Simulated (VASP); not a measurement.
# Mg7Te: single point with PBE

The system is Mg7Te.

```
Mg Te
1.0
     0.00000    0.00000    5.38147
     6.36058    0.00000    0.00000
    -3.18029    5.50843    0.00000
Mg Te
7 1
Cartesian
  3.1803 0.0153 5.3815
  1.5568 4.5711 2.6907
  3.1803 1.8361 2.6907
  4.7572 2.7465 0.0000
  -1.5568 4.5711 2.6907
  0.0000 1.8747 2.6907
  1.6034 2.7465 5.3815
  0.0000 0.0000 0.0000
```

```json
{"Program": "VASP 6.6.1", "Task": "single point", "Functional": "PBE", "Potentials or basis": "VASP PAW PBE potentials, release 64 (Mg, Te)", "Cutoff": "600 eV", "k mesh": "4 × 6 × 6", "Occupations": "gaussian, width 0.2 eV", "Spin": "no spin polarisation", "Dipole correction": "no", "Further INCAR settings": "ALGO = Normal; EDIFF = 1e-06; NBANDS = 20"}
```

```yaml
Pressure: 0.0 GPa
Largest_force: 0.027 eV/Å
Band_gap_on_the_k_mesh: zero (bands 10 and 11 overlap by 1.50 eV)
```

Forces in eV/Å, atoms in the order of the input:
```
Mg   0.000  0.013  0.000
Mg   0.023  0.013  0.000
Mg   0.000  0.000  0.000
Mg  -0.011 -0.007  0.000
Mg  -0.023  0.013  0.000
Mg   0.000 -0.027  0.000
Mg   0.011 -0.007  0.000
Te   0.000  0.000  0.000
```

Stress tensor (GPa, compression positive):
```
-0.44  0.00  0.00
 0.00 -0.44  0.00
 0.00  0.00  0.94
```

Levels at points of the mesh, in eV from the Fermi level:
| k point | band 7 | band 8 | band 9 | band 10 | band 11 | band 12 | band 13 | band 14 |
| --- | --- | --- | --- | --- | --- | --- | --- | --- |
| (0.00, 0.00, 0.00) | -2.18 | -2.15 | -1.96 | -0.10 | 1.00 | 1.32 | 1.32 | 2.23 |
| (0.50, 0.00, 0.00) | -1.18 | -1.14 | -1.14 | -0.74 | -0.74 | -0.64 | -0.64 | -0.57 |
| (0.00, 0.50, 0.00) | -2.10 | -0.92 | -0.86 | 0.08 | 0.58 | 0.60 | 1.06 | 1.10 |
| (0.50, 0.50, 0.00) | -2.66 | -2.09 | -0.85 | 0.76 | 1.14 | 1.36 | 1.91 | 2.21 |

Run time: 2.7 min on 1 thread of Intel(R) Xeon(R) Processor (Emerald Rapids), with other jobs on the host, peak memory 0.4 GiB.

Caveat: spin-orbit coupling is left out, which moves the levels of the heavy elements.
